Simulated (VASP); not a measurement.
Set up this calculation in VASP 6.6.1, as the native input.

```
Task                   : single point
Functional             : LDA
Potentials or basis    : VASP PAW LDA potentials, release 64 (P, Ti_sv)
Cutoff                 : 400 eV
k mesh                 : 12 × 12 × 1
Occupations            : fermi-dirac, width 0.05 eV
Spin                   : no spin polarisation
Dipole correction      : yes
Electric field (eV/Å)  : -0.3 eV/Å
Further INCAR settings : ALGO = Normal; EDIFF = 1e-06; NBANDS = 22; NELMDL = -8; EFIELD = -0.3
```

The structure of Ti2P lies in POSCAR:

```
Ti2P
1.0
    3.3133109439      0.0000000000      0.0000000000
   -1.6566554719      2.8694114480      0.0000000000
    0.0000000000      0.0000000000     18.6286000000
P Ti
1 2
Direct
    0.0000000000      0.0000000000      0.5000000000
    0.3333333333      0.6666666667      0.5705526973
    0.6666666667      0.3333333333      0.4294473027
```

One way to write it, as run:

INCAR

```
SYSTEM = Ti2P
PREC     = Accurate       ! precision mode
ENCUT    = 400            ! plane-wave cutoff, eV
EDIFF    = 1E-6           ! SCF threshold, eV
ISMEAR   = -1             ! smearing method
SIGMA    = 0.05           ! smearing width, eV
LREAL    = .False.        ! projectors in reciprocal space
LASPH    = .True.         ! aspherical terms in the spheres
NELM     = 120            ! most SCF steps
ALGO     = Normal         ! electronic algorithm
ISIF     = 2              ! what is computed and relaxed
LWAVE    = .False.        ! write WAVECAR
LCHARG   = .True.         ! write CHGCAR
LDIPOL   = .True.       
IDIPOL   = 3            
DIPOL    = 0.5 0.5 0.500
GGA      = CA             ! functional
LELF     = .True.         ! ELF
LVHAR    = .True.       
LVACPOTAV= .True.       
NBANDS   = 22             ! bands
EFIELD   = -0.3         
GGA_COMPAT= .False.      
NELMDL   = -8
```

KPOINTS

```
regular mesh
0
Gamma
  12 12 1
  0 0 0
```

Potentials or basis: VASP PAW LDA potentials, release 64 (P, Ti_sv).

Run with:

```sh
$ cat potpaw_LDA.64/P/POTCAR potpaw_LDA.64/Ti_sv/POTCAR > POTCAR
$ mpirun -np 1 vasp_std > vasp.out
```

It gave:

```json
{
  "Largest force": "0.056 eV/Å",
  "Band gap on the k mesh": "zero (an odd number of electrons rules out a gap without spin polarisation)"
}
```

Run time: 2.5 min on 1 thread of Intel(R) Xeon(R) Processor (Emerald Rapids), with other jobs on the host, peak memory 0.22 GiB.
